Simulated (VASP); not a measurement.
Input of a VASP 6.6.1 run:

Contents of INCAR:

```
ALGO = Normal ; DIPOL = 0.5 0.5 0.421
EDIFF = 1E-6 ; ENCUT = 400
GGA = PE ; GGA_COMPAT = False
IDIPOL = 3 ; ISIF = 2
ISMEAR = 0 ; IVDW = 12
LASPH = True ; LCHARG = True
LDIPOL = True ; LELF = True
LREAL = False ; LVACPOTAV = True
LVHAR = True ; LWAVE = False
NBANDS = 32 ; NELM = 120
NELMDL = -8 ; PREC = Accurate
SIGMA = 0.1
```

The input KPOINTS:

```
k-points
0
Gamma
  12 12 1
```

POSCAR

```
TaS2
1.0
    3.3435339237      0.0000000000      0.0000000000
   -1.6717669619      2.8955853164      0.0000000000
    0.0000000000      0.0000000000     23.6702361997
S Ta
4 2
Direct
    0.6666666667      0.3333333333      0.1901121713
    0.3333333333      0.6666666667      0.3204496160
    1.2222222222     -0.2222222222      0.5207011031
    0.8888888889      0.1111111111      0.6510385477
    0.0000000000      0.0000000000      0.2552808936
    0.5555555556     -0.5555555556      0.5858698254
```

Potentials or basis: VASP PAW PBE potentials, release 64 (S, Ta_pv).

Run with:

```sh
$ cat potpaw_PBE.64/S/POTCAR potpaw_PBE.64/Ta_pv/POTCAR > POTCAR
$ mpirun -np 1 vasp_std > vasp.out
```

Question: Predict the dispersion energy per atom.

Answer: -0.302 eV.

Question: What does it give for the largest force?

Answer: 0.029 eV/Å.

Question: What does it give for the band gap on the k mesh?

Answer: Zero (bands 23 and 24 overlap by 2.63 eV).

Forces on the atoms (eV/Å):
```
S    0.000  0.000  0.014
S   -0.001  0.000  0.029
S    0.001  0.000 -0.029
S    0.000  0.000 -0.014
Ta   0.000  0.000  0.026
Ta   0.000  0.000 -0.026
```

Caveat: the cell differs from its parent crystal (layers slid over each other); spin-orbit coupling is left out, which moves the levels of the heavy elements.

The PBE+D3(BJ) single point behind this (6 atoms in its input) took 10 min of wall time on one MPI rank of Intel Xeon 8259CL. The host was shared with other jobs.
